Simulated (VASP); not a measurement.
# GaSb in VASP: notebook, part 2 of 3

VASP 6.6.1. Earlier steps stand in the parts before.

## Step 3: Single point, PBE+D3(BJ) (layers slid over each other)

The input, INCAR:

```
PREC = Accurate
ENCUT = 400
EDIFF = 1E-6
ISMEAR = 0
SIGMA = 0.05
LREAL = False
LASPH = True
NELM = 120
ALGO = Normal
ISIF = 2
LWAVE = False
LCHARG = False
LDIPOL = True
IDIPOL = 3
DIPOL = 0.5 0.5 0.415
GGA = PE
IVDW = 12
NBANDS = 26
GGA_COMPAT = False
NELMDL = -8
```

The input, KPOINTS:

```
regular mesh
0
Gamma
  6 6 1
```

The input, POSCAR:

```
GaSb
1.0
    4.3491655207      0.0000000000      0.0000000000
   -2.1745827604      3.7664878262      0.0000000000
    0.0000000000      0.0000000000     18.9102906451
Ga Sb
2 2
Direct
    0.3333333333      0.6666666667      0.2752546442
    0.8888888889      0.1111111111      0.5928142965
    0.6666666667      0.3333333333      0.2379656709
    0.5555555556      0.4444444444      0.5555253232
```

Potentials or basis: VASP PAW PBE potentials, release 64 (Ga_d, Sb).

Launch:

```console
> cat potpaw_PBE.64/Ga_d/POTCAR potpaw_PBE.64/Sb/POTCAR > POTCAR
> mpirun -np 1 vasp_std > vasp.out
```

OUTCAR:

```text
PREC = Accurate
   ENCUT = 400
   EDIFF = 1E-6
   ISMEAR = 0
   LREAL = False
   LASPH = True
   NELM = 120
   ISIF = 2
   GGA = PE
   IVDW = 12
   NELMDL = -8
 IVDW          = 12

 ion  position               nearest neighbor table
   1  0.333  0.667  0.275-   3 2.61   3 2.61   3 2.61
   2  0.889  0.111  0.593-   4 2.61   4 2.61   4 2.61
   3  0.667  0.333  0.238-   1 2.61   1 2.61   1 2.61
   4  0.556  0.444  0.556-   2 2.61   2 2.61   2 2.61

  LATTYP: Found a hexagonal cell.
 ALAT       =     4.3491655207
 C/A-ratio  =     4.3480273526

  Lattice vectors:

 A1 = (   4.3491655207,   0.0000000000,   0.0000000000)
 A2 = (  -2.1745827604,   3.7664878262,   0.0000000000)
 A3 = (   0.0000000000,   0.0000000000,  18.9102906451)

Analysis of symmetry for initial positions (statically):
=====================================================================
 Subroutine PRICEL returns:
 Original cell was already a primitive cell.

 Routine SETGRP: Setting up the symmetry group for a
 hexagonal supercell.

 Subroutine GETGRP returns: Found  2 space group operations
 (whereof  2 operations were pure point group operations)
 out of a pool of 24 trial point group operations.

The static configuration has the point symmetry C_1h.

Analysis of symmetry for dynamics (positions and initial velocities):
=====================================================================
 Subroutine PRICEL returns:
 Original cell was already a primitive cell.

 Routine SETGRP: Setting up the symmetry group for a
 hexagonal supercell.

 Subroutine GETGRP returns: Found  2 space group operations
 (whereof  2 operations were pure point group operations)
 out of a pool of 24 trial point group operations.

The dynamic configuration has the point symmetry C_1h.

 Subroutine INISYM returns: Found  2 space group operations
 (whereof  2 operations are pure point group operations),
 and found     1 'primitive' translations

----------------------------------------------------------------------------------------

                                     Primitive cell

[... 109 lines left out ...]
   AEXX    =    0.0000 exact exchange contribution
   IVDW    =    12    specifies the selected vdW correction
   LEPSILON=     F    determine dielectric tensor
   LRPA    =     F    only Hartree local field effects (RPA)
 non-spin polarized calculation
 Gauss-broadening in eV      SIGMA  =   0.05
  energy-cutoff  :      400.00
  volume of cell :      309.77
 maximum number of plane-waves:      5661
   NGX = 15   NGY = 15   NGZ = 61

 number of electron      36.0000005 magnetization

 dipolmoment           0.000000      0.000000     -0.090454 electrons x Angstroem

 Free energy of the ion-electron system (eV)
  ---------------------------------------------------
  ext. energy  EPLUGINS =         0.00000000
  ---------------------------------------------------
  free energy    TOTEN  =       -13.16545748 eV

  energy without entropy =      -13.16545748  energy(sigma->0) =      -13.16545748

 E-fermi :  -1.0456     XC(G=0):  -4.4079

 val. band max:       -1.2595042054   @ k =   0.0000   0.0000   0.0000
 cond. band min:      -0.8350460614   @ k =   0.0000   0.0000   0.0000
 fundamental gap:      0.4244581440
 Fermi energy:        -1.0456409716

 k-point     1 :       0.0000    0.0000    0.0000
  band No.  band energies     occupation
      1     -16.3367      2.00000
      2     -16.2815      2.00000
      3     -16.2815      2.00000
      4     -16.2167      2.00000
      5     -16.2166      2.00000
      6     -15.8438      2.00000
[... 366 lines left out ...]
     25       4.6375      0.00000
     26       4.9001      0.00000

------------------------ aborting loop because EDIFF is reached ----------------------------------------

 vacuum level on the upper side and lower side of the slab       (xc-potential included)        -0.673         0.264

 Edisp (eV)   -0.63928

 E8    (eV) :    -0.3058

  FORCE on cell =-STRESS in cart. coord.  units (eV):
  Direction    XX          YY          ZZ          XY          YZ          ZX
  --------------------------------------------------------------------------------------
  -------------------------------------------------------------------------------------
  Total      -0.10476    -0.10591    -0.42543    -0.00100     0.00474    -0.00821
  in kB      -0.54185    -0.54780    -2.20038    -0.00515     0.02451    -0.04245
  external pressure =       -1.10 kB  Pullay stress =        0.00 kB

 VOLUME and BASIS-vectors are now :
 -----------------------------------------------------------------------------
  energy-cutoff  :      400.00
  volume of cell :      309.77
      direct lattice vectors                 reciprocal lattice vectors
     4.349165521  0.000000000  0.000000000     0.229929166  0.132749666  0.000000000
    -2.174582760  3.766487826  0.000000000     0.000000000  0.265499332  0.000000000
     0.000000000  0.000000000 18.910290645     0.000000000  0.000000000  0.052881260

 POSITION                                       TOTAL-FORCE (eV/Angst)
 -----------------------------------------------------------------------------------
     -0.00000      2.51099      5.20515         0.000350     -0.000202      0.053569
      3.62430      0.41850     11.21029         0.001873     -0.001081      0.009870
      2.17458      1.25550      4.50000         0.000513     -0.000296      0.002121
      1.44972      1.67399     10.50515        -0.002737      0.001580     -0.065560
 -----------------------------------------------------------------------------------
    total drift:                                0.001864     -0.001079      0.000546

  FREE ENERGIE OF THE ION-ELECTRON SYSTEM (eV)
  ---------------------------------------------------
  free  energy   TOTEN  =       -13.8047328040 eV

  energy  without entropy=      -13.8047328039  energy(sigma->0) =      -13.80473280

 vacuum level on the upper side and lower side of the slab         2.701         3.699
```

OSZICAR:

```text
N       E                     dE             d eps       ncg     rms          rms(c)
DAV:   1     0.182751595027E+03    0.18275E+03   -0.13534E+04   740   0.103E+03
DAV:   2     0.324082128765E+01   -0.17951E+03   -0.17340E+03   820   0.239E+02
DAV:   3    -0.128668933475E+02   -0.16108E+02   -0.16011E+02   836   0.821E+01
[... 14 lines left out ...]
DAV:  18    -0.131653585857E+02   -0.11808E-03   -0.62238E-06   696   0.115E-02    0.418E-03
DAV:  19    -0.131654330652E+02   -0.74479E-04   -0.47555E-06   616   0.826E-03    0.211E-03
DAV:  20    -0.131654516846E+02   -0.18619E-04   -0.11314E-06   654   0.364E-03    0.112E-03
DAV:  21    -0.131654571140E+02   -0.54294E-05   -0.40092E-07   552   0.225E-03    0.504E-04
DAV:  22    -0.131654574849E+02   -0.37084E-06   -0.44365E-08   612   0.114E-03
   1 F= -.13804733E+02 E0= -.13804733E+02  d E =-.331779E-10
```

stdout:

```text
POSCAR found type information on POSCAR GaSb
 POSCAR found :  2 types and       4 ions
 scaLAPACK will be used
 LDA part: xc-table for (Slater+PW92), standard interpolation
 POSCAR, INCAR and KPOINTS ok, starting setup
 FFT: planning ... GRIDC
 FFT: planning ... GRID_SOFT
 FFT: planning ... GRID
 WAVECAR not read
 entering main loop
```

Wall time 1.7 min (1 thread of Intel Xeon 8481C, shared host); peak memory 0.32 GiB.

Results:

```
Free energy                : -13.8047 eV
Largest force              : 0.066 eV/Å
Band gap on the k mesh     : 0.42 eV
Dispersion energy per atom : -0.160 eV
```

Forces in eV/Å, atoms in the order of the input:
```
Ga   0.000  0.000  0.054
Ga   0.002 -0.001  0.010
Sb   0.001  0.000  0.002
Sb  -0.003  0.002 -0.066
```

Levels at points of the mesh, in eV from the valence-band top:
```
           k point  band 15  band 16  band 17  band 18  band 19  band 20  band 21  band 22
(0.00, 0.00, 0.00)    -0.49    -0.49     0.00     0.00     0.42     0.92     2.34     3.25
(0.50, 0.00, 0.00)    -1.83    -1.34    -1.09    -0.58     0.77     1.29     1.81     2.31
(0.50, 0.50, 0.00)    -1.83    -1.34    -1.08    -0.59     0.79     1.28     1.81     2.30
```

Caveat: the cell differs from its parent crystal (layers slid over each other); semilocal functionals underestimate gaps, and a narrow one can read as zero; spin-orbit coupling is left out, which moves the levels of the heavy elements.

## Step 4: Single point, PBE+D3(BJ) (layers slid over each other)

The input, INCAR:

```
SYSTEM = GaSb
PREC     = Accurate       ! precision mode
ENCUT    = 400            ! plane-wave cutoff, eV
EDIFF    = 1E-6           ! SCF threshold, eV
ISMEAR   = 0              ! smearing method
SIGMA    = 0.05           ! smearing width, eV
LREAL    = .False.        ! projectors in reciprocal space
LASPH    = .True.         ! aspherical terms in the spheres
NELM     = 120            ! most SCF steps
ALGO     = Normal         ! electronic algorithm
ISIF     = 2              ! what is computed and relaxed
LWAVE    = .False.        ! write WAVECAR
LCHARG   = .False.        ! write CHGCAR
LDIPOL   = .True.       
IDIPOL   = 3            
DIPOL    = 0.5 0.5 0.375
GGA      = PE             ! functional
IVDW     = 12             ! dispersion correction
NBANDS   = 26             ! bands
GGA_COMPAT= .False.      
NELMDL   = -8
```

The input, KPOINTS:

```
Automatic mesh
0
Gamma
  6 6 1
  0 0 0
```

The input, POSCAR:

```
GaSb
1.0
    4.3491655207      0.0000000000      0.0000000000
   -2.1745827604      3.7664878262      0.0000000000
    0.0000000000      0.0000000000     18.9102906451
Ga Sb
2 2
Direct
    0.3333333333      0.6666666667      0.2752546442
    1.4444444444     -0.4444444444      0.5119059684
    0.6666666667      0.3333333333      0.2379656709
    1.1111111111     -0.1111111111      0.4746169951
```

Launch:

```console
> cat potpaw_PBE.64/Ga_d/POTCAR potpaw_PBE.64/Sb/POTCAR > POTCAR
> mpirun -np 1 vasp_std > vasp.out
```

It took 91 s on 1 thread of Intel Xeon 8481C, shared host; peak memory 0.32 GiB.

Results (log left out):

| Property | Result |
| --- | --- |
| Free energy | -13.9830 eV |
| Largest force | 0.197 eV/Å |
| Band gap on the k mesh | 0.42 eV |
| Dispersion energy per atom | -0.192 eV |

Forces on the atoms (eV/Å):
```
Ga  -0.028  0.016  0.180
Ga   0.010 -0.006  0.009
Sb   0.020 -0.012  0.007
Sb  -0.002  0.001 -0.197
```

Levels at points of the mesh, in eV from the valence-band top:
```tsv
k point	band 16	band 17	band 18	band 19	band 20	band 21
(0.00, 0.00, 0.00)	-0.51	0.00	0.00	0.42	0.92	2.38
(0.50, 0.00, 0.00)	-1.36	-1.19	-0.60	0.76	1.30	1.83
(0.50, 0.50, 0.00)	-1.33	-1.24	-0.56	0.73	1.30	1.87
```

Caveat: the cell differs from its parent crystal (layers slid over each other); semilocal functionals underestimate gaps, and a narrow one can read as zero; spin-orbit coupling is left out, which moves the levels of the heavy elements.

(Part 2 of 3 ends here.)
